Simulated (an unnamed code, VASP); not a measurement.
One calculation of MgSe, two programs

File INCAR:

```
SYSTEM = MgSe
  ALGO = Normal
  EDIFF = 1E-8
  ENCUT = 520
  GGA = PE
  GGA_COMPAT = .False.
  ISIF = 2
  ISMEAR = -1
  LASPH = .True.
  LCHARG = .False.
  LEFG = .True.
  LREAL = .False.
  LWAVE = .False.
  NBANDS = 16
  NELM = 120
  PREC = Accurate
  SIGMA = 0.01
```

Contents of KPOINTS:

```
k-points
0
Gamma
  7 7 4
  0 0 0
```

File POSCAR:

```
MgSe
1.0
    4.2214672133      0.0000000000      0.0000000000
   -2.1107336067      3.6558978480      0.0000000000
    0.0000000000      0.0000000000      6.9530521866
Mg Se
2 2
Direct
    0.6666666667      0.3333333333      0.4983122400
    0.3333333333      0.6666666667      0.9983122400
    0.6666666667      0.3333333333      0.8766877600
    0.3333333333      0.6666666667      0.3766877600
```

Input for the unnamed code:

```yaml
crystal:
  lattice:
    - [4.2214672133, 0.0, 0.0]
    - [-2.1107336067, 3.655897848, 0.0]
    - [0.0, 0.0, 6.9530521866]
  atoms:
    - { symbol: Mg, position: [0.6666666667, 0.3333333333, 0.49831224] }
    - { symbol: Mg, position: [0.3333333333, 0.6666666667, 0.99831224] }
    - { symbol: Se, position: [0.6666666667, 0.3333333333, 0.87668776] }
    - { symbol: Se, position: [0.3333333333, 0.6666666667, 0.37668776] }
kpoints:
  mp_grid: { grid: [7, 7, 4] }
scf:
  occupations: { method: fermi_dirac, width: 0.01 }
hamiltonian:
  xc: pbe
  pseudopotentials: { kind: all_electron, datasets: crystal }
output:
  forces: true
  stress: true
  eigenvalues: true
  efg: { contact_densities: true }
```

Change from the starting cell: zz strain of +2 %, crystal datasets.

Alike in both runs: task electric field gradients; functional PBE; k mesh 7 × 7 × 4; occupations fermi-dirac, width 0.01 eV; no spin polarisation.

|  | VASP | unnamed code |
| --- | --- | --- |
| version | VASP 6.6.1 | unnamed code |
| potentials or method | VASP PAW PBE potentials, release 64 (Mg, Se), cutoff 520 eV | all-electron PAW with datasets made for the crystal, scalar-relativistic |

VASP gave:

| Item | Value |
| --- | --- |
| gap on the k mesh at the Fermi level (eV) | 2.60 |
| pressure (GPa) | 0.2 |
| traceless stress, the component that is largest in VASP (GPa) | -1.03 |
| rms of the force components (eV/Å) | 0.063 |
| size of Vzz on the site where it differs most (V/Å²) | 7.9 |

Estimate the unnamed code's values.

gap on the k mesh at the Fermi level (eV): 2.61; pressure (GPa): 0.2; traceless stress, the component that is largest in VASP (GPa): -1.03; rms of the force components (eV/Å): 0.063; size of Vzz on the site where it differs most (V/Å²): 7.6.

Atom by atom the forces differ by 0.000 eV/Å (rms over components). The unnamed code ran all-electron here, and VASP with PAW potentials.

Cost of the runs:

- unnamed code: 10 s of wall time on 1 thread of an Arm Neoverse V1, started by `dft run input.yaml --threads 1 --pin off --max-ram 6144MiB --backend cpu --events-out ev --progress --plain --runs-dir out`.

Each time is that of a single run on a shared host, so it is rough. A run may also have computed things that aren't shown. The unnamed code was a development build. These times show the scale of the cost.
